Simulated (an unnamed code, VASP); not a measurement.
**Sr in VASP and in the unnamed code**

INCAR

```
SYSTEM = Sr
PREC     = Accurate       ! precision mode
ENCUT    = 520            ! plane-wave cutoff, eV
EDIFF    = 1E-6           ! SCF threshold, eV
ISMEAR   = 0              ! smearing method
SIGMA    = 0.03           ! smearing width, eV
LREAL    = .FALSE.        ! projectors in reciprocal space
LASPH    = .TRUE.         ! aspherical terms in the spheres
NELM     = 100            ! most SCF steps
ALGO     = Fast           ! electronic algorithm
ISIF     = 2              ! what is computed and relaxed
LWAVE    = .FALSE.        ! write WAVECAR
LCHARG   = .FALSE.        ! write CHGCAR
GGA      = PE             ! functional
IVDW     = 12             ! dispersion correction
NBANDS   = 11             ! bands
```

The input KPOINTS:

```
Automatic mesh
0
G
  6 6 8
  0 0 0
```

POSCAR

```
Sr
1.0
   11.5992804724      0.0000000000      0.0000000000
   -5.7996402362     10.0452715548      0.0000000000
    0.0000000000      0.0000000000      3.9671393761
Sr
1
Direct
    0.0000000000      0.0000000000      0.0000000000
```

Input for the unnamed code:

```yaml
crystal:
  lattice:
    - [11.5992804724, 0.0, 0.0]
    - [-5.7996402362, 10.0452715548, 0.0]
    - [0.0, 0.0, 3.9671393761]
  atoms:
    - { symbol: Sr, position: [0.0, 0.0, 0.0] }
basis:
  ecutwfc: 420
kpoints:
  mp_grid: { grid: [6, 6, 8] }
hamiltonian:
  xc: pbe
  dispersion: d3bj
scf:
  occupations: { method: gaussian, width: 0.03 }
output:
  forces: true
  stress: true
  eigenvalues: true
```

Alike in both runs: task single point; functional PBE; dispersion D3(BJ); k mesh 6 × 6 × 8; occupations gaussian, width 0.03 eV; no spin polarisation.

```csv
,VASP,unnamed code
version,VASP 6.6.1,unnamed code
potentials or method,"VASP PAW PBE potentials, release 64 (Sr_sv)","scalar-relativistic, plane waves, PAW"
plane-wave cutoff (eV),520,420
valence electrons in the cell,10,10
```

|  | VASP | unnamed code | unnamed code less VASP |
| --- | --- | --- | --- |
| gap on the k mesh at the Fermi level (eV) | none | none | - |
| pressure (GPa) | 0.1 | 0.1 | 0.00 |
| traceless stress, the component that is largest in VASP (GPa) | 0.22 | 0.22 | -0.002 |

A gap of «none» marks a metal or a gap that the smearing closes.

Cost of the runs:

- unnamed code: 5.1 s of wall time on 1 thread (processor not recorded), started by `dft run input.yaml --threads 1 --pin off --max-ram 1228MiB --backend cpu --events-out ev --progress --plain --runs-dir out`.

Each run was timed once on a shared host, so it is rough. A time includes anything else that the run computed. The unnamed code was a development build.
